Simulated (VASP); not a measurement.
# RbOs (P6/mmm) in VASP: relaxation of cell and atoms with PBE

Aim: the relaxation of cell and atoms of RbOs with PBE.

Program: VASP 6.6.1. These are calculated values, not measurements. Logs are shortened: lines on timing, memory, paths and dates and some standing lists are left out, and cuts for length are marked.

### Step 1. The cell of the first run

The structure is hexagonal, space group P6/mmm (No. 191). Conventional cell: a = 6.062 Å, b = 6.062 Å, c = 4.891 Å, α = 90.00°, β = 90.00°, γ = 120.00°. Rb (site symmetry mmm) has 6 Os at 3.01 to 3.03 Å and 4 Rb at 3.03 Å within 4.0 Å. Os (site symmetry 6/mmm) has 6 Rb at 3.03 Å within 4.0 Å. Within 4.0 Å of Os (site symmetry -6m2) lie 6 Rb at 3.01 Å and 3 Os at 3.50 Å.

### Step 2. Relaxation of cell and atoms, PBE

INCAR reads:

```
  ALGO = Normal
  EDIFF = 1E-7
  EDIFFG = -0.04
  ENCUT = 560
  GGA = PE
  GGA_COMPAT = F
  IBRION = 2
  ISIF = 3
  ISMEAR = 0
  LASPH = T
  LCHARG = F
  LREAL = F
  LWAVE = F
  NELM = 120
  NELMIN = 4
  NSW = 90
  PREC = Accurate
  SIGMA = 0.1
```

KPOINTS reads:

```
k-points
0
Gamma
  3 3 4
```

POSCAR reads:

```
RbOs
1.0
    6.0615498134      0.0000000000      0.0000000000
   -3.0307749067      5.2494561248      0.0000000000
    0.0000000000      0.0000000000      4.8905685995
Rb Os
3 3
Direct
    0.5000000000      0.0000000000      0.0000000000
    0.5000000000      0.5000000000      0.0000000000
    0.0000000000      0.5000000000      0.0000000000
    0.0000000000      0.0000000000      0.0000000000
    0.3333333333      0.6666666667      0.5000000000
    0.6666666667      0.3333333333      0.5000000000
```

Potentials or basis: VASP PAW PBE potentials, release 64 (Rb_sv, Os_sv_GW).

On the command line:

```bash
$ cat potpaw_PBE.64/Rb_sv/POTCAR potpaw_PBE.64/Os_sv_GW/POTCAR > POTCAR
$ mpirun -np 1 vasp_std > vasp.out
```

OUTCAR:

```text
EDIFF = 1E-7
   EDIFFG = -0.04
   ENCUT = 560
   GGA = PE
   IBRION = 2
   ISIF = 3
   ISMEAR = 0
   LASPH = T
   LREAL = F
   NELM = 120
   NELMIN = 4
   NSW = 90
   PREC = Accurate

 ion  position               nearest neighbor table
   1  0.500  0.000  0.000-   5 3.01   6 3.01   5 3.01   6 3.01   4 3.03   4 3.03   2 3.03   2 3.03
                             3 3.03   3 3.03   3 5.25   2 5.25   2 5.25   3 5.25   3 5.75   2 5.75
   2  0.500  0.500  0.000-   5 3.01   6 3.01   5 3.01   6 3.01   3 3.03   3 3.03   4 3.03   1 3.03
                             1 3.03   4 3.03   1 5.25   1 5.25   3 5.25   3 5.25   3 5.75   3 5.75
   3  0.000  0.500  0.000-   5 3.01   6 3.01   5 3.01   6 3.01   2 3.03   2 3.03   4 3.03   4 3.03
                             1 3.03   1 3.03   1 5.25   1 5.25   2 5.25   2 5.25   2 5.75   2 5.75
   4  0.000  0.000  0.000-   1 3.03   1 3.03   3 3.03   3 3.03   2 3.03   2 3.03
   5  0.333  0.667  0.500-   3 3.01   3 3.01   1 3.01   1 3.01   2 3.01   2 3.01
   6  0.667  0.333  0.500-   3 3.01   3 3.01   1 3.01   1 3.01   2 3.01   2 3.01

  LATTYP: Found a hexagonal cell.
 ALAT       =     6.0615498134
 C/A-ratio  =     0.8068181818

  Lattice vectors:

 A1 = (   6.0615498134,   0.0000000000,   0.0000000000)
 A2 = (  -3.0307749067,   5.2494561248,   0.0000000000)
 A3 = (   0.0000000000,   0.0000000000,   4.8905685995)

Analysis of symmetry for initial positions (statically):
=====================================================================
 Subroutine PRICEL returns:
 Original cell was already a primitive cell.

 Routine SETGRP: Setting up the symmetry group for a
 hexagonal supercell.

 Subroutine GETGRP returns: Found 24 space group operations
 (whereof 24 operations were pure point group operations)
 out of a pool of 24 trial point group operations.

The static configuration has the point symmetry D_6h.

Analysis of symmetry for dynamics (positions and initial velocities):
=====================================================================
 Subroutine PRICEL returns:
 Original cell was already a primitive cell.

 Routine SETGRP: Setting up the symmetry group for a
 hexagonal supercell.

 Subroutine GETGRP returns: Found 24 space group operations
 (whereof 24 operations were pure point group operations)
 out of a pool of 24 trial point group operations.

The dynamic configuration has the point symmetry D_6h.

 Subroutine INISYM returns: Found 24 space group operations
 (whereof 24 operations are pure point group operations),
 and found     1 'primitive' translations

----------------------------------------------------------------------------------------

                                     Primitive cell

  volume of cell :     155.6171

  direct lattice vectors                    reciprocal lattice vectors
     6.061549813  0.000000000  0.000000000     0.164974310  0.095247962  0.000000000
    -3.030774907  5.249456125  0.000000000     0.000000000  0.190495925  0.000000000
     0.000000000  0.000000000  4.890568599     0.000000000  0.000000000  0.204475202

  length of vectors
     6.061549813  6.061549813  4.890568599     0.190495925  0.190495925  0.204475202

  position of ions in fractional coordinates (direct lattice)
     0.500000000  0.000000000  0.000000000
     0.500000000  0.500000000  0.000000000
     0.000000000  0.500000000  0.000000000
     0.000000000  0.000000000  0.000000000
     0.333333333  0.666666667  0.500000000
     0.666666667  0.333333333  0.500000000

  ion indices of the primitive-cell ions
   primitive index   ion index
                 1           1
                 2           2
                 3           3
                 4           4
                 5           5
                 6           6

----------------------------------------------------------------------------------------

 KPOINTS: k-points

Automatic generation of k-mesh.
 Grid dimensions read from file:
 generate k-points for:    3    3    4

 Generating k-lattice:

  Cartesian coordinates                     Fractional coordinates (reciprocal lattice)
     0.054991437  0.031749321  0.000000000     0.333333333  0.000000000  0.000000000
     0.000000000  0.063498642  0.000000000     0.000000000  0.333333333  0.000000000
     0.000000000  0.000000000  0.051118800     0.000000000  0.000000000  0.250000000

  Length of vectors
     0.063498642  0.063498642  0.051118800

  Shift w.r.t. Gamma in fractional coordinates (k-lattice)
     0.000000000  0.000000000  0.000000000

 Subroutine IBZKPT returns following result:
 ===========================================

 Found      9 irreducible k-points:

 Following reciprocal coordinates:
            Coordinates               Weight
  0.000000  0.000000  0.000000      1.000000
  0.333333  0.000000  0.000000      6.000000
  0.333333  0.333333  0.000000      2.000000
  0.000000  0.000000  0.250000      2.000000
  0.333333  0.000000  0.250000     12.000000
  0.333333  0.333333  0.250000      4.000000
  0.000000  0.000000  0.500000      1.000000
  0.333333  0.000000  0.500000      6.000000
  0.333333  0.333333  0.500000      2.000000
   k-points           NKPTS =      9   k-points in BZ     NKDIM =      9   number of bands    NBANDS=     45
   number of dos      NEDOS =    301   number of ions     NIONS =      6
   total plane-waves  NPLWV =  92160
   dimension x,y,z NGX =    48 NGY =   48 NGZ =   40
   dimension x,y,z NGXF=    96 NGYF=   96 NGZF=   80
   ions per type =               3   3
   NGX,Y,Z   is equivalent  to a cutoff of  13.16, 13.16, 13.60 a.u.
   NGXF,Y,Z  is equivalent  to a cutoff of  26.33, 26.33, 27.19 a.u.
 SYSTEM =  unknown system
   PREC   = accura    normal or accurate (medium, high low for compatibility)
   ISTART =      0    job   : 0-new  1-cont  2-samecut
   ICHARG =      2    charge: 1-file 2-atom 10-const
   ISPIN  =      1    spin polarized calculation?
   LNONCOLLINEAR =      F non collinear calculations
   LSORBIT =      F    spin-orbit coupling
   LASPH  =      T    aspherical Exc in radial PAW
   ENCUT  =  560.0 eV  41.16 Ry    6.42 a.u.  11.70 11.70  9.44*2*pi/ulx,y,z
   NELM   =    120;   NELMIN=  4; NELMDL= -5     # of ELM steps
   EDIFF  = 0.1E-06   stopping-criterion for ELM
   LREAL  =      F    real-space projection
   EDIFFG = -.4E-01   stopping-criterion for IOM
   NSW    =     90    number of steps for IOM
   IBRION =      2    ionic relax: 0-MD 1-quasi-New 2-CG
   NFREE  =      1    steps in history (QN), initial steepest desc. (CG)
   ISIF   =      3    stress and relaxation
   ISYM   =      2    0-nonsym 1-usesym 2-fastsym
   POTIM  = 0.5000    time-step for ionic-motion
   TEBEG  =    0.0;   TEEND  =   0.0 temperature during run
   PSTRESS=    0.0 pullay stress
   NELECT =      75.0000    total number of electrons
   NUPDOWN=      -1.0000    fix difference up-down
   EMIN   =  10.00;   EMAX   =-10.00  energy-range for DOS
   EFERMI =   0.00;   METHOD = LEGACY
   ISMEAR =     0;   SIGMA  =   0.10  broadening in eV -4-tet -1-fermi 0-gaus
   EFERMI_NEDOS =   21; number of points for ismear=-14 and -15
   IALGO  =     38    algorithm
   IMIX   =      4    mixing-type and parameters
     AMIX     =   0.40;   BMIX     =  1.00
     AMIX_MAG =   1.60;   BMIX_MAG =  1.00
  volume/ion in A,a.u.               =      25.94       175.03
  Fermi-wavevector in a.u.,A,eV,Ry     =   1.283540  2.425539 22.415264  1.647475
  Thomas-Fermi vector in A             =   2.415787
   LORBIT       =      0    0 simple, 1 ext, 2 COOP (PROOUT), +10 PAW based schemes
   GGA     = PE    functional components
   LHFCALC =     F    Hartree Fock is set to
   AEXX    =    0.0000 exact exchange contribution
   IVDW    =     0    specifies the selected vdW correction
   LEPSILON=     F    determine dielectric tensor
   LRPA    =     F    only Hartree local field effects (RPA)
 conjugate gradient relaxation of ions
 non-spin polarized calculation
 Gauss-broadening in eV      SIGMA  =   0.10
  energy-cutoff  :      560.00
  volume of cell :      155.62
 maximum number of plane-waves:      4717
 NGX is ok and might be reduce to    48

--------------------------------------- Ionic step        1  -------------------------------------------

 number of electron      74.9999994 magnetization

 Free energy of the ion-electron system (eV)
  ---------------------------------------------------
  ext. energy  EPLUGINS =         0.00000000
  ---------------------------------------------------
  free energy    TOTEN  =       -17.36276925 eV

  energy without entropy =      -17.22525349  energy(sigma->0) =      -17.29401137

 E-fermi :   3.5166     XC(G=0): -10.1173

 val. band max:        3.5089099679   @ k =   0.0000   0.0000   0.2500
 cond. band min:       3.5216968775   @ k =   0.3333   0.0000   0.0000
 fundamental gap:      0.0127869096
 Fermi energy:         3.5165666802

 k-point     1 :       0.0000    0.0000    0.0000
  band No.  band energies     occupation
      1     -81.3812      2.00000
      2     -81.3802      2.00000
      3     -81.0603      2.00000
      4     -40.9005      2.00000
      5     -40.9005      2.00000
      6     -40.8786      2.00000
[... 723 lines left out ...]
 POSITION                                       TOTAL-FORCE (eV/Angst)
 -----------------------------------------------------------------------------------
      3.09552      0.00000      0.00000         0.000000     -0.000000      0.000000
      1.54776      2.68080      0.00000         0.000000     -0.000000      0.000000
     -1.54776      2.68080      0.00000         0.000000      0.000000      0.000000
      0.00000      0.00000      0.00000         0.000000      0.000000      0.000000
     -0.00000      3.57440      2.94898         0.000000     -0.000000      0.000000
      3.09552      1.78720      2.94898        -0.000000      0.000000      0.000000
 -----------------------------------------------------------------------------------
    total drift:                               -0.000000      0.000000      0.000000

  FREE ENERGIE OF THE ION-ELECTRON SYSTEM (eV)
  ---------------------------------------------------
  free  energy   TOTEN  =       -18.4724159294 eV

  energy  without entropy=      -18.3089439998  energy(sigma->0) =      -18.39067996

--------------------------------------- Ionic step        9  -------------------------------------------

 number of electron      75.0000001 magnetization

 Free energy of the ion-electron system (eV)
  ---------------------------------------------------
  ext. energy  EPLUGINS =         0.00000000
  ---------------------------------------------------
  free energy    TOTEN  =       -18.47692325 eV

  energy without entropy =      -18.31899477  energy(sigma->0) =      -18.39795901

 E-fermi :   2.0943     XC(G=0):  -9.0836

 val. band max:        2.0896167378   @ k =   0.3333   0.3333   0.0000
 cond. band min:       2.1171993087   @ k =   0.0000   0.0000   0.5000
 fundamental gap:      0.0275825709
 Fermi energy:         2.0942651697

 k-point     1 :       0.0000    0.0000    0.0000
  band No.  band energies     occupation
      1     -82.8928      2.00000
      2     -82.8922      2.00000
      3     -82.3272      2.00000
      4     -42.4385      2.00000
      5     -42.4385      2.00000
      6     -42.4218      2.00000
[... 443 lines left out ...]
 POSITION                                       TOTAL-FORCE (eV/Angst)
 -----------------------------------------------------------------------------------
      3.07931      0.00000      0.00000        -0.000000     -0.000000      0.000000
      1.53966      2.66676      0.00000        -0.000000     -0.000000      0.000000
     -1.53966      2.66676      0.00000        -0.000000      0.000000      0.000000
      0.00000      0.00000      0.00000        -0.000000      0.000000      0.000000
     -0.00000      3.55569      2.92761         0.000000     -0.000000      0.000000
      3.07931      1.77784      2.92761        -0.000000      0.000000     -0.000000
 -----------------------------------------------------------------------------------
    total drift:                               -0.000000      0.000000      0.000000

  FREE ENERGIE OF THE ION-ELECTRON SYSTEM (eV)
  ---------------------------------------------------
  free  energy   TOTEN  =       -18.4769232536 eV

  energy  without entropy=      -18.3189947655  energy(sigma->0) =      -18.39795901

 reached required accuracy - stopping structural energy minimisation
```

Wall time 25 min (1 thread of AMD EPYC 7R13 (Zen 3), shared host); peak memory 0.32 GiB.

What came out:

| Property | Result |
| --- | --- |
| Free energy | -18.4769 eV |
| Relaxed volume | 32.05 Å³/atom |
| Relaxed cell | a = 6.159 Å, b = 6.159 Å, c = 5.855 Å, α = 90.00°, β = 90.00°, γ = 120.00° |
| Space group after relaxing (to 0.1 Å) | P6/mmm (No. 191) |
| Energy gained by relaxing | 185.7 meV/atom |
| Ionic steps | 9 |
| Pressure after relaxing | -0.1 GPa |
| Band gap on the k mesh | zero (an odd number of electrons rules out a gap without spin polarisation) |

The path:
| step | energy change (eV) | largest force (eV/Å) | pressure (GPa) | volume (Å³) |
| --- | --- | --- | --- | --- |
| 1 | 0.0000 | 0.0000 | 6.89 | 155.62 |
| 2 | -0.8903 | 0.0000 | 1.76 | 181.93 |
| 3 | -1.0415 | 0.0000 | -0.05 | 198.24 |
| 4 | -1.0468 | 0.0000 | -0.38 | 202.14 |
| 5 | -1.0465 | 0.0000 | -0.47 | 203.15 |
| 6 | -1.0778 | 0.0000 | -0.42 | 201.01 |
| 7 | -1.1096 | 0.0000 | -0.33 | 195.49 |
| 8 | -1.1096 | 0.0000 | -0.33 | 195.78 |
| 9 | -1.1142 | 0.0000 | -0.07 | 192.33 |

Final structure:
```yaml
crystal:
  lattice:
    - [6.15863, 0.00000, 0.00000]
    - [-3.07931, 5.33353, 0.00000]
    - [0.00000, 0.00000, 5.85523]
  atoms:
    - { symbol: Rb, position: [0.50000, 0.00000, 0.00000] }
    - { symbol: Rb, position: [0.50000, 0.50000, 0.00000] }
    - { symbol: Rb, position: [0.00000, 0.50000, 0.00000] }
    - { symbol: Os, position: [0.00000, 0.00000, 0.00000] }
    - { symbol: Os, position: [0.33333, 0.66667, 0.50000] }
    - { symbol: Os, position: [0.66667, 0.33333, 0.50000] }
```

Levels at points of the mesh, in eV from the Fermi level:
```
           k point  band 34  band 35  band 36  band 37  band 38  band 39  band 40  band 41  band 42  band 43
(0.00, 0.00, 0.00)    -0.43    -0.43    -0.36    -0.36    -0.10    -0.02     0.18     0.18     2.18     2.23
(0.00, 0.00, 0.50)    -0.48    -0.48    -0.19    -0.13     0.02     0.02     0.03     0.03     1.62     1.80
```

Caveat: the k points lie up to 0.39 Å⁻¹ apart in the final cell, too coarse for converged energies and pressures of a metal; the volume moved by over 15 % at a fixed basis, so the end points are rough; spin-orbit coupling is left out, which moves the levels of the heavy elements.

The gap in the log of VASP goes by the Fermi energy; the results here count the filled bands.